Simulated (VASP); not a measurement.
# CrO2 (R-3m) in VASP: further runs

CrO2 is run at these levels: RPBE, PBE; tasks: single point.

Program: VASP 6.6.1. These are calculated values, not measurements. Logs are shortened: lines on timing, memory, paths and dates and some standing lists are left out, and cuts for length are marked.

### 1 The cell of the first run

It takes space group R-3m (No. 166, trigonal). The conventional cell has a = 2.980 Å, b = 2.980 Å, c = 14.370 Å, α = 90.00°, β = 90.00°, γ = 120.00°. Cr (site symmetry -3m) has 6 O at 1.95 Å within 2.6 Å. Within 2.6 Å of O (site symmetry 3m) lie 3 Cr at 1.95 Å and 3 O at 2.52 Å.

### 2 Single point, RPBE

INCAR reads:

```
  PREC = Accurate
  ENCUT = 520
  EDIFF = 1E-6
  ISMEAR = 1
  SIGMA = 0.13605693122994
  LREAL = F
  LASPH = T
  NELM = 80
  ALGO = Normal
  ISIF = 2
  LWAVE = F
  LCHARG = F
  GGA = RP
  NBANDS = 19
```

KPOINTS reads:

```
Automatic mesh
0
Gamma
  6 6 6
```

POSCAR reads:

```
CrO2
1.0
    1.4899679969      0.8602334241      4.7899538005
   -1.4899679969      0.8602334241      4.7899538005
    0.0000000000     -1.7204668482      4.7899538005
Cr O
1 2
Direct
    0.5000000000      0.5000000000      0.5000000000
    0.7690820000      0.7690820000      0.7690820000
    0.2309180000      0.2309180000      0.2309180000
```

Potentials or basis: VASP PAW PBE potentials, release 64 (Cr_pv, O).

Command:

```console
cat potpaw_PBE.64/Cr_pv/POTCAR potpaw_PBE.64/O/POTCAR > POTCAR
mpirun -np 1 vasp_std > vasp.out
```

OUTCAR:

```text
PREC = Accurate
   ENCUT = 520
   EDIFF = 1E-6
   ISMEAR = 1
   LREAL = F
   LASPH = T
   NELM = 80
   ISIF = 2
   GGA = RP

 ion  position               nearest neighbor table
   1  0.500  0.500  0.500-   3 1.95   3 1.95   2 1.95   2 1.95   3 1.95   2 1.95
   2  0.769  0.769  0.769-   1 1.95   1 1.95   1 1.95
   3  0.231  0.231  0.231-   1 1.95   1 1.95   1 1.95

  LATTYP: Found a trigonal (rhomboedric) cell.
 ALAT       =     5.0895641844
 COS(alpha) =     0.8285953163

  Lattice vectors:

 A1 = (   1.4899679969,   0.8602334241,   4.7899538005)
 A2 = (  -1.4899679969,   0.8602334241,   4.7899538005)
 A3 = (   0.0000000000,  -1.7204668482,   4.7899538005)

Analysis of symmetry for initial positions (statically):
=====================================================================
 Subroutine PRICEL returns:
 Original cell was already a primitive cell.

 Routine SETGRP: Setting up the symmetry group for a
 trigonal (rhombohedral) supercell.

 Subroutine GETGRP returns: Found 12 space group operations
 (whereof 12 operations were pure point group operations)
 out of a pool of 12 trial point group operations.

The static configuration has the point symmetry D_3d.

Analysis of symmetry for dynamics (positions and initial velocities):
=====================================================================
 Subroutine PRICEL returns:
 Original cell was already a primitive cell.

 Routine SETGRP: Setting up the symmetry group for a
 trigonal (rhombohedral) supercell.

 Subroutine GETGRP returns: Found 12 space group operations
 (whereof 12 operations were pure point group operations)
 out of a pool of 12 trial point group operations.

The dynamic configuration has the point symmetry D_3d.

 Subroutine INISYM returns: Found 12 space group operations
 (whereof 12 operations are pure point group operations),
 and found     1 'primitive' translations

----------------------------------------------------------------------------------------

                                     Primitive cell

  volume of cell :      36.8363

  direct lattice vectors                    reciprocal lattice vectors
     1.489967997  0.860233424  4.789953801     0.335577678  0.193745862  0.069590094
    -1.489967997  0.860233424  4.789953801    -0.335577678  0.193745862  0.069590094
     0.000000000 -1.720466848  4.789953801     0.000000000 -0.387491725  0.069590094

  length of vectors
     5.089564184  5.089564184  5.089564184     0.393691018  0.393691018  0.393691018

  position of ions in fractional coordinates (direct lattice)
     0.500000000  0.500000000  0.500000000
     0.769082000  0.769082000  0.769082000
     0.230918000  0.230918000  0.230918000

  ion indices of the primitive-cell ions
   primitive index   ion index
                 1           1
                 2           2
                 3           3

----------------------------------------------------------------------------------------

 KPOINTS: Automatic mesh

Automatic generation of k-mesh.
 Grid dimensions read from file:
 generate k-points for:    6    6    6

 Generating k-lattice:

  Cartesian coordinates                     Fractional coordinates (reciprocal lattice)
     0.055929613  0.032290977  0.011598349     0.166666667 -0.000000000  0.000000000
    -0.055929613  0.032290977  0.011598349    -0.000000000  0.166666667  0.000000000
     0.000000000 -0.064581954  0.011598349     0.000000000  0.000000000  0.166666667

  Length of vectors
     0.065615170  0.065615170  0.065615170

  Shift w.r.t. Gamma in fractional coordinates (k-lattice)
     0.000000000  0.000000000  0.000000000

 Subroutine IBZKPT returns following result:
 ===========================================

 Found     32 irreducible k-points:

 Following reciprocal coordinates:
            Coordinates               Weight
  0.000000  0.000000  0.000000      1.000000
  0.166667  0.000000 -0.000000      6.000000
  0.333333  0.000000 -0.000000      6.000000
  0.500000  0.000000 -0.000000      3.000000
  0.166667  0.166667 -0.000000      6.000000
  0.333333  0.166667 -0.000000     12.000000
[... 16 lines left out ...]
  0.500000  0.500000  0.166667      6.000000
 -0.333333  0.500000  0.166667     12.000000
 [... further k-points ...]
   k-points           NKPTS =     32   k-points in BZ     NKDIM =     32   number of bands    NBANDS=     19
   number of dos      NEDOS =    301   number of ions     NIONS =      3
   total plane-waves  NPLWV =  64000
   dimension x,y,z NGX =    40 NGY =   40 NGZ =   40
   dimension x,y,z NGXF=    80 NGYF=   80 NGZF=   80
   ions per type =               1   2
   NGX,Y,Z   is equivalent  to a cutoff of  13.07, 13.07, 13.07 a.u.
   NGXF,Y,Z  is equivalent  to a cutoff of  26.13, 26.13, 26.13 a.u.
 SYSTEM =  unknown system
   PREC   = accura    normal or accurate (medium, high low for compatibility)
   ISTART =      0    job   : 0-new  1-cont  2-samecut
   ICHARG =      2    charge: 1-file 2-atom 10-const
   ISPIN  =      1    spin polarized calculation?
   LNONCOLLINEAR =      F non collinear calculations
   LSORBIT =      F    spin-orbit coupling
   LASPH  =      T    aspherical Exc in radial PAW
   ENCUT  =  520.0 eV  38.22 Ry    6.18 a.u.   9.46  9.46  9.46*2*pi/ulx,y,z
   NELM   =     80;   NELMIN=  2; NELMDL= -5     # of ELM steps
   EDIFF  = 0.1E-05   stopping-criterion for ELM
   LREAL  =      F    real-space projection
   EDIFFG = 0.1E-04   stopping-criterion for IOM
   NSW    =      0    number of steps for IOM
   IBRION =     -1    ionic relax: 0-MD 1-quasi-New 2-CG
   NFREE  =      0    steps in history (QN), initial steepest desc. (CG)
   ISIF   =      2    stress and relaxation
   ISYM   =      2    0-nonsym 1-usesym 2-fastsym
   POTIM  = 0.5000    time-step for ionic-motion
   TEBEG  =    0.0;   TEEND  =   0.0 temperature during run
   PSTRESS=    0.0 pullay stress
   NELECT =      24.0000    total number of electrons
   NUPDOWN=      -1.0000    fix difference up-down
   EMIN   =  10.00;   EMAX   =-10.00  energy-range for DOS
   EFERMI =   0.00;   METHOD = LEGACY
   ISMEAR =     1;   SIGMA  =   0.14  broadening in eV -4-tet -1-fermi 0-gaus
   EFERMI_NEDOS =   21; number of points for ismear=-14 and -15
   IALGO  =     38    algorithm
   IMIX   =      4    mixing-type and parameters
     AMIX     =   0.40;   BMIX     =  1.00
     AMIX_MAG =   1.60;   BMIX_MAG =  1.00
  volume/ion in A,a.u.               =      12.28        82.86
  Fermi-wavevector in a.u.,A,eV,Ry     =   1.419232  2.681959 27.405108  2.014219
  Thomas-Fermi vector in A             =   2.540274
   LORBIT       =      0    0 simple, 1 ext, 2 COOP (PROOUT), +10 PAW based schemes
   GGA     = RP    functional components
   LHFCALC =     F    Hartree Fock is set to
   AEXX    =    0.0000 exact exchange contribution
   IVDW    =     0    specifies the selected vdW correction
   LEPSILON=     F    determine dielectric tensor
   LRPA    =     F    only Hartree local field effects (RPA)
 non-spin polarized calculation
 Methfessel and Paxton  Order N= 1 SIGMA  =   0.14
  energy-cutoff  :      520.00
  volume of cell :       36.84
 maximum number of plane-waves:      1019
 NGX is ok and might be reduce to    40
   NGX = 19   NGY = 19   NGZ = 19

 number of electron      23.9999995 magnetization

 Free energy of the ion-electron system (eV)
  ---------------------------------------------------
  ext. energy  EPLUGINS =         0.00000000
  ---------------------------------------------------
  free energy    TOTEN  =       -22.62873387 eV

  energy without entropy =      -22.61722919  energy(sigma->0) =      -22.62489898

 E-fermi :   3.2784     XC(G=0):  -9.8188

 val. band max:        3.2672745142   @ k =  -0.1667   0.1667   0.0000
 cond. band min:       3.3072182423   @ k =   0.5000   0.5000   0.1667
 fundamental gap:      0.0399437281
 Fermi energy:         3.2784448509

 k-point     1 :       0.0000    0.0000    0.0000
  band No.  band energies     occupation
      1     -40.9966      2.00000
      2     -40.9966      2.00000
      3     -40.7093      2.00000
      4     -16.5256      2.00000
      5     -14.4792      2.00000
      6      -2.5574      2.00000
[... 11 lines left out ...]
     18       9.5375      0.00000
     19      13.0156      0.00000

 k-point     2 :       0.1667    0.0000   -0.0000
  band No.  band energies     occupation
      1     -41.0441      2.00000
      2     -41.0068      2.00000
      3     -40.7009      2.00000
      4     -16.2303      2.00000
      5     -14.6006      2.00000
      6      -2.5504      2.00000
[... 11 lines left out ...]
     18      10.5591      0.00000
     19      14.0421      0.00000

 k-point     3 :       0.3333    0.0000   -0.0000
  band No.  band energies     occupation
      1     -41.1382      2.00000
      2     -41.0272      2.00000
      3     -40.6840      2.00000
      4     -15.5880      2.00000
      5     -14.8447      2.00000
      6      -2.7356      2.00000
[... 11 lines left out ...]
     18      12.7134      0.00000
     19      15.5304      0.00000

 k-point     4 :       0.5000    0.0000   -0.0000
  band No.  band energies     occupation
      1     -41.1846      2.00000
      2     -41.0374      2.00000
      3     -40.6755      2.00000
      4     -15.2141      2.00000
      5     -14.9877      2.00000
      6      -3.2316      2.00000
[... 11 lines left out ...]
     18      14.3269      0.00000
     19      15.5770      0.00000

 k-point     5 :       0.1667    0.1667   -0.0000
  band No.  band energies     occupation
      1     -41.0441      2.00000
      2     -41.0068      2.00000
      3     -40.7009      2.00000
      4     -16.2244      2.00000
      5     -14.6089      2.00000
      6      -2.5421      2.00000
[... 11 lines left out ...]
     18      10.5750      0.00000
     19      14.0251      0.00000

 k-point     6 :       0.3333    0.1667   -0.0000
  band No.  band energies     occupation
      1     -41.1056      2.00000
      2     -41.0314      2.00000
      3     -40.6883      2.00000
      4     -15.7484      2.00000
      5     -14.7923      2.00000
      6      -2.4908      2.00000
[... 11 lines left out ...]
     18      12.1727      0.00000
     19      15.2657      0.00000

 k-point     7 :       0.5000    0.1667   -0.0000
  band No.  band energies     occupation
      1     -41.1599      2.00000
      2     -41.0625      2.00000
      3     -40.6756      2.00000
      4     -15.2266      2.00000
      5     -14.9744      2.00000
      6      -2.7790      2.00000
[... 11 lines left out ...]
     18      14.1782      0.00000
     19      16.1778      0.00000

 k-point     8 :      -0.3333    0.1667   -0.0000
  band No.  band energies     occupation
      1     -41.1599      2.00000
      2     -41.0625      2.00000
      3     -40.6756      2.00000
      4     -15.2334      2.00000
      5     -14.9683      2.00000
      6      -2.7683      2.00000
[... 256 lines left out ...]
 k-point    20 :       0.5000    0.3333    0.1667
  band No.  band energies     occupation
      1     -41.1056      2.00000
      2     -41.0314      2.00000
      3     -40.6883      2.00000
      4     -15.7223      2.00000
      5     -14.8222      2.00000
      6      -2.6096      2.00000
[... 11 lines left out ...]
     18      12.5255      0.00000
     19      14.7593      0.00000

 k-point    21 :      -0.3333    0.3333    0.1667
  band No.  band energies     occupation
      1     -41.1599      2.00000
      2     -41.0625      2.00000
      3     -40.6756      2.00000
      4     -15.2128      2.00000
      5     -14.9866      2.00000
      6      -2.8536      2.00000
[... 11 lines left out ...]
     18      14.1764      0.00000
     19      15.6522      0.00000

 k-point    22 :      -0.1667    0.3333    0.1667
  band No.  band energies     occupation
      1     -41.1599      2.00000
      2     -41.0625      2.00000
      3     -40.6756      2.00000
      4     -15.2271      2.00000
      5     -14.9735      2.00000
      6      -2.8310      2.00000
[... 11 lines left out ...]
     18      13.9128      0.00000
     19      16.1505      0.00000

 k-point    23 :       0.5000    0.5000    0.1667
  band No.  band energies     occupation
      1     -41.1382      2.00000
      2     -41.0272      2.00000
      3     -40.6841      2.00000
      4     -15.5475      2.00000
      5     -14.8872      2.00000
      6      -2.8856      2.00000
[... 11 lines left out ...]
     18      12.6962      0.00000
     19      15.0307      0.00000

 k-point    24 :      -0.3333    0.5000    0.1667
  band No.  band energies     occupation
      1     -41.1599      2.00000
      2     -41.0625      2.00000
      3     -40.6756      2.00000
      4     -15.2055      2.00000
      5     -14.9929      2.00000
      6      -2.9114      2.00000
[... 11 lines left out ...]
     18      13.9878      0.00000
     19      15.6545      0.00000

 [... further k-points ...]
[... 5 lines left out ...]
  --------------------------------------------------------------------------------------
  -------------------------------------------------------------------------------------
  Total       -2.5517369     -2.5517369     -0.1570845      0.0000000      0.0000000      0.0000000
  in kB     -110.9866238   -110.9866238     -6.8323187      0.0000000      0.0000000      0.0000000
  external PRESSURE =     -76.2685221 kB  Pullay stress =       0.0000000 kB

 VOLUME and BASIS-vectors are now :
 -----------------------------------------------------------------------------
  energy-cutoff  :      520.00
  volume of cell :       36.84
      direct lattice vectors                 reciprocal lattice vectors
     1.489967997  0.860233424  4.789953801     0.335577678  0.193745862  0.069590094
    -1.489967997  0.860233424  4.789953801    -0.335577678  0.193745862  0.069590094
     0.000000000 -1.720466848  4.789953801     0.000000000 -0.387491725  0.069590094

 POSITION                                       TOTAL-FORCE (eV/Angst)
 -----------------------------------------------------------------------------------
      0.00000      0.00000      7.18493        -0.000000      0.000000      0.000000
      0.00000      0.00000     11.05160         0.000000      0.000000      0.290619
      0.00000      0.00000      3.31826         0.000000      0.000000     -0.290619
 -----------------------------------------------------------------------------------
    total drift:                               -0.000000      0.000000      0.000000

  FREE ENERGIE OF THE ION-ELECTRON SYSTEM (eV)
  ---------------------------------------------------
  free  energy   TOTEN  =       -22.6287338735 eV

  energy  without entropy=      -22.6172291903  energy(sigma->0) =      -22.62489898
```

It took 65 s on 1 thread of Intel Xeon Platinum 8259CL at 2.50GHz (Skylake/Cascade Lake), shared host; peak memory 0.23 GiB.

What came out:

- Free energy: -22.6287 eV
- Pressure: -7.6 GPa
- Largest force: 0.291 eV/Å
- Band gap on the k mesh: zero (band 12 reaches 3.40 eV, above the bottom of band 13 at 2.69 eV)

Forces in eV/Å, atoms in the order of the input:
```
Cr   0.000  0.000  0.000
O    0.000  0.000  0.291
O    0.000  0.000 -0.291
```

Caveat: the k points lie up to 0.41 Å⁻¹ apart; the PAW data sets were made with another functional, which shifts forces and pressure a little; the run has no spin polarisation; semilocal functionals often make such compounds metallic where correlation or magnetic order opens a gap, which also shifts bond lengths.

### 3 Single point, PBE, collinear spin, ferromagnetic start

INCAR reads:

```
PREC = Accurate
ENCUT = 520
EDIFF = 1E-7
ISMEAR = 0
SIGMA = 0.1
LREAL = F
LASPH = T
NELM = 150
ALGO = Normal
ISIF = 2
LWAVE = F
LCHARG = T
ISPIN = 2
MAGMOM = -3 0 0
LORBIT = 11
LMAXMIX = 4
GGA = PE
LELF = T
LVHAR = T
NBANDS = 23
```

KPOINTS is that of step 2.

POSCAR is that of step 2.

Potentials or basis: VASP PAW PBE potentials, release 64 (Cr_pv, O).

Command:

```console
cat potpaw_PBE.64/Cr_pv/POTCAR potpaw_PBE.64/O/POTCAR > POTCAR
mpirun -np 1 vasp_std > vasp.out
```

Run time: 2.9 min. Hardware: 1 thread of Intel Xeon Platinum 8259CL at 2.50GHz (Skylake/Cascade Lake), shared host; peak memory 0.3 GiB.

It converged, with:

| Quantity | Value |
| --- | --- |
| Free energy | -24.6392 eV |
| Pressure | -7.5 GPa |
| Largest force | 0.232 eV/Å |
| Band gap on the k mesh | zero (filled and empty bands overlap) |
| Net moment | -2.00 μB per cell |
| Site moments | Cr -2.14; O +0.09 μB |
| Valence electrons inside the program's atomic spheres | Cr 10.72; O 4.98 |

Forces on the atoms (eV/Å):
```
Cr   0.000  0.000  0.000
O    0.000  0.000  0.232
O    0.000  0.000 -0.232
```

Stress tensor (GPa, compression positive):
```
-10.48   0.00   0.00
  0.00 -10.48   0.00
  0.00   0.00  -1.46
```

Levels at points of the mesh, in eV from the Fermi level:
Spin up:
| k point | band 7 | band 8 | band 9 | band 10 | band 11 | band 12 | band 13 | band 14 | band 15 | band 16 |
| --- | --- | --- | --- | --- | --- | --- | --- | --- | --- | --- |
| (0.00, 0.00, 0.00) | -5.04 | -5.04 | -1.63 | -1.63 | -1.47 | 1.17 | 1.17 | 2.62 | 4.46 | 4.46 |
| (0.50, 0.00, 0.00) | -4.21 | -4.14 | -3.17 | -2.95 | -2.16 | 1.46 | 1.89 | 2.00 | 3.65 | 4.25 |
| (0.50, 0.50, 0.00) | -4.42 | -4.10 | -3.02 | -2.75 | -1.95 | 1.33 | 1.90 | 2.00 | 3.71 | 4.29 |
| (0.50, 0.50, 0.50) | -5.03 | -4.54 | -2.43 | -1.66 | -1.66 | 1.17 | 1.17 | 2.58 | 4.47 | 4.47 |
Spin down:
```csv
k point,band 10,band 11,band 12,band 13,band 14,band 15,band 16,band 17
"(0.00, 0.00, 0.00)",-1.51,-1.29,-1.29,-1.28,0.64,3.52,3.52,4.85
"(0.50, 0.00, 0.00)",-2.90,-2.02,-0.74,-0.71,-0.12,2.57,3.28,4.86
"(0.50, 0.50, 0.00)",-2.96,-1.80,-0.81,-0.71,-0.20,2.69,3.33,4.86
"(0.50, 0.50, 0.50)",-1.54,-1.54,-1.29,-1.29,0.71,3.53,3.53,4.85
```

Caveat: the k points lie up to 0.41 Å⁻¹ apart; a cell with one magnetic atom can't hold antiferromagnetic order, which such compounds often take; semilocal functionals often make such compounds metallic where correlation or magnetic order opens a gap, which also shifts bond lengths.
